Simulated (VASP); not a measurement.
# Nb in VASP: single point with PBE

Aim: the single point of Nb with PBE.

All numbers are computed with VASP 6.6.1; they aren't measurements. Logs are shortened: lines on timing, memory, paths and dates and some standing lists are left out, and cuts for length are marked.

## Step 1: The cell of the first run

The cell holds a sublattice, 1 atom: a = 3.227 Å, b = 3.227 Å, c = 3.227 Å, α = 60.00°, β = 60.00°, γ = 60.00°.

## Step 2: Single point, PBE

Contents of INCAR:

```
ALGO = Normal
EDIFF = 1E-6
ENCUT = 400
GGA = PE
GGA_COMPAT = F
ISIF = 2
ISMEAR = 0
LASPH = T
LCHARG = F
LREAL = F
LWAVE = F
NBANDS = 12
NELM = 120
PREC = Accurate
SIGMA = 0.1
```

Contents of KPOINTS:

```
k-points
0
Gamma
  12 12 12
```

Contents of POSCAR:

```
Nb
1.0
    0.0000000000      2.2815000000      2.2815000000
    2.2815000000      0.0000000000      2.2815000000
    2.2815000000      2.2815000000      0.0000000000
Nb
1
Direct
    0.0000000000      0.0000000000      0.0000000000
```

Potentials or basis: VASP PAW PBE potentials, release 64 (Nb_sv).

Command:

```
cat potpaw_PBE.64/Nb_sv/POTCAR > POTCAR
mpirun -np 1 vasp_std > vasp.out
```

OUTCAR:

```text
EDIFF = 1E-6
   ENCUT = 400
   GGA = PE
   ISIF = 2
   ISMEAR = 0
   LASPH = T
   LREAL = F
   NELM = 120
   PREC = Accurate

 ion  position               nearest neighbor table
   1  0.000  0.000  0.000-

  LATTYP: Found a face centered cubic cell.
 ALAT       =     4.5630000000

  Lattice vectors:

 A1 = (   0.0000000000,   2.2815000000,   2.2815000000)
 A2 = (   2.2815000000,   0.0000000000,   2.2815000000)
 A3 = (   2.2815000000,   2.2815000000,   0.0000000000)

Analysis of symmetry for initial positions (statically):
=====================================================================
 Subroutine PRICEL returns:
 Original cell was already a primitive cell.

 Routine SETGRP: Setting up the symmetry group for a
 face centered cubic supercell.

 Subroutine GETGRP returns: Found 48 space group operations
 (whereof 48 operations were pure point group operations)
 out of a pool of 48 trial point group operations.

The static configuration has the point symmetry O_h .

Analysis of symmetry for dynamics (positions and initial velocities):
=====================================================================
 Subroutine PRICEL returns:
 Original cell was already a primitive cell.

 Routine SETGRP: Setting up the symmetry group for a
 face centered cubic supercell.

 Subroutine GETGRP returns: Found 48 space group operations
 (whereof 48 operations were pure point group operations)
 out of a pool of 48 trial point group operations.

The dynamic configuration has the point symmetry O_h .

 Subroutine INISYM returns: Found 48 space group operations
 (whereof 48 operations are pure point group operations),
 and found     1 'primitive' translations

----------------------------------------------------------------------------------------

                                     Primitive cell

  volume of cell :      23.7515

  direct lattice vectors                    reciprocal lattice vectors
     0.000000000  2.281500000  2.281500000    -0.219154065  0.219154065  0.219154065
     2.281500000  0.000000000  2.281500000     0.219154065 -0.219154065  0.219154065
     2.281500000  2.281500000  0.000000000     0.219154065  0.219154065 -0.219154065

  length of vectors
     3.226528243  3.226528243  3.226528243     0.379585976  0.379585976  0.379585976

  position of ions in fractional coordinates (direct lattice)
     0.000000000  0.000000000  0.000000000

  ion indices of the primitive-cell ions
   primitive index   ion index
                 1           1

----------------------------------------------------------------------------------------
[... 76 lines left out ...]
   ISIF   =      2    stress and relaxation
   ISYM   =      2    0-nonsym 1-usesym 2-fastsym
   POTIM  = 0.5000    time-step for ionic-motion
   TEBEG  =    0.0;   TEEND  =   0.0 temperature during run
   PSTRESS=    0.0 pullay stress
   NELECT =      13.0000    total number of electrons
   NUPDOWN=      -1.0000    fix difference up-down
   EMIN   =  10.00;   EMAX   =-10.00  energy-range for DOS
   EFERMI =   0.00;   METHOD = LEGACY
   ISMEAR =     0;   SIGMA  =   0.10  broadening in eV -4-tet -1-fermi 0-gaus
   EFERMI_NEDOS =   21; number of points for ismear=-14 and -15
   IALGO  =     38    algorithm
   IMIX   =      4    mixing-type and parameters
     AMIX     =   0.40;   BMIX     =  1.00
     AMIX_MAG =   1.60;   BMIX_MAG =  1.00
  volume/ion in A,a.u.               =      23.75       160.28
  Fermi-wavevector in a.u.,A,eV,Ry     =   1.339138  2.530605 24.399216  1.793292
  Thomas-Fermi vector in A             =   2.467554
   LORBIT       =      0    0 simple, 1 ext, 2 COOP (PROOUT), +10 PAW based schemes
   GGA     = PE    functional components
   LHFCALC =     F    Hartree Fock is set to
   AEXX    =    0.0000 exact exchange contribution
   IVDW    =     0    specifies the selected vdW correction
   LEPSILON=     F    determine dielectric tensor
   LRPA    =     F    only Hartree local field effects (RPA)
 non-spin polarized calculation
 Gauss-broadening in eV      SIGMA  =   0.10
  energy-cutoff  :      400.00
  volume of cell :       23.75
 maximum number of plane-waves:       448
 NGX is ok and might be reduce to    24
   NGX = 11   NGY = 11   NGZ = 11

 number of electron      13.0000000 magnetization

 Free energy of the ion-electron system (eV)
  ---------------------------------------------------
  ext. energy  EPLUGINS =         0.00000000
  ---------------------------------------------------
  free energy    TOTEN  =        -9.42859536 eV

  energy without entropy =       -9.42043586  energy(sigma->0) =       -9.42451561

 E-fermi :   8.0023     XC(G=0): -11.1407

 val. band max:        8.0010745151   @ k =   0.5000   0.1667   0.0000
 cond. band min:       8.0043628250   @ k =   0.4167   0.2500   0.0000
 fundamental gap:      0.0032883100
 Fermi energy:         8.0023255685

 k-point     1 :       0.0000    0.0000    0.0000
  band No.  band energies     occupation
      1     -47.1586      2.00000
      2     -22.8451      2.00000
      3     -22.8451      2.00000
      4     -22.8451      2.00000
      5       2.4709      2.00000
      6       8.1767      0.01368
      7       8.1767      0.01368
      8       8.1767      0.01368
      9      10.0246      0.00000
     10      10.0246      0.00000
     11      19.4520      0.00000
     12      23.2578      0.00000
[... 331 lines left out ...]
 k-point    24 :      -0.4167    0.1667    0.0000
  band No.  band energies     occupation
      1     -47.0818      2.00000
      2     -23.3329      2.00000
      3     -23.0167      2.00000
      4     -22.9388      2.00000
      5       5.5974      2.00000
      6       7.2992      2.00000
      7       8.0812      0.26456
      8       8.6129      0.00000
      9      11.0916      0.00000
     10      12.7865      0.00000
     11      15.4804      0.00000
     12      20.0830      0.00000

 [... further k-points ...]
[... 5 lines left out ...]
  --------------------------------------------------------------------------------------
  -------------------------------------------------------------------------------------
  Total       -3.7260797     -3.7260797     -3.7260797     -0.0000000      0.0000000     -0.0000000
  in kB     -251.3456127   -251.3456127   -251.3456127     -0.0000000      0.0000000     -0.0000000
  external PRESSURE =    -251.3456127 kB  Pullay stress =       0.0000000 kB

 VOLUME and BASIS-vectors are now :
 -----------------------------------------------------------------------------
  energy-cutoff  :      400.00
  volume of cell :       23.75
      direct lattice vectors                 reciprocal lattice vectors
     0.000000000  2.281500000  2.281500000    -0.219154065  0.219154065  0.219154065
     2.281500000  0.000000000  2.281500000     0.219154065 -0.219154065  0.219154065
     2.281500000  2.281500000  0.000000000     0.219154065  0.219154065 -0.219154065

 POSITION                                       TOTAL-FORCE (eV/Angst)
 -----------------------------------------------------------------------------------
      0.00000      0.00000      0.00000        -0.000000     -0.000000     -0.000000
 -----------------------------------------------------------------------------------
    total drift:                                0.000000      0.000000     -0.000000

  FREE ENERGIE OF THE ION-ELECTRON SYSTEM (eV)
  ---------------------------------------------------
  free  energy   TOTEN  =        -9.4285953616 eV

  energy  without entropy=       -9.4204358579  energy(sigma->0) =       -9.42451561
```

stdout:

```text
POSCAR found type information on POSCAR Nb
 POSCAR found :  1 types and       1 ions
 scaLAPACK will be used
 LDA part: xc-table for (Slater+PW92), standard interpolation
 POSCAR, INCAR and KPOINTS ok, starting setup
 FFT: planning ... GRIDC
 FFT: planning ... GRID_SOFT
 FFT: planning ... GRID
 WAVECAR not read
 entering main loop
```

It took 9.7 s on 1 thread of Intel Xeon 6975P-C, shared host; peak memory 0.14 GiB.

Results:

```yaml
Free_energy: -9.4286 eV
Pressure: -25.1 GPa
```

Levels at points of the mesh, in eV from the Fermi level:
```
           k point  band 2  band 3  band 4  band 5  band 6  band 7  band 8  band 9  band 10  band 11
(0.00, 0.00, 0.00)  -30.85  -30.85  -30.85   -5.53    0.17    0.17    0.17    2.02     2.02    11.45
(0.50, 0.00, 0.00)  -31.38  -30.92  -30.92   -3.02    0.07    0.07    0.78    3.39     3.39     7.61
(0.50, 0.50, 0.00)  -31.35  -31.04  -31.04   -2.94   -2.34    2.52    3.38    3.77     3.77     9.55
```
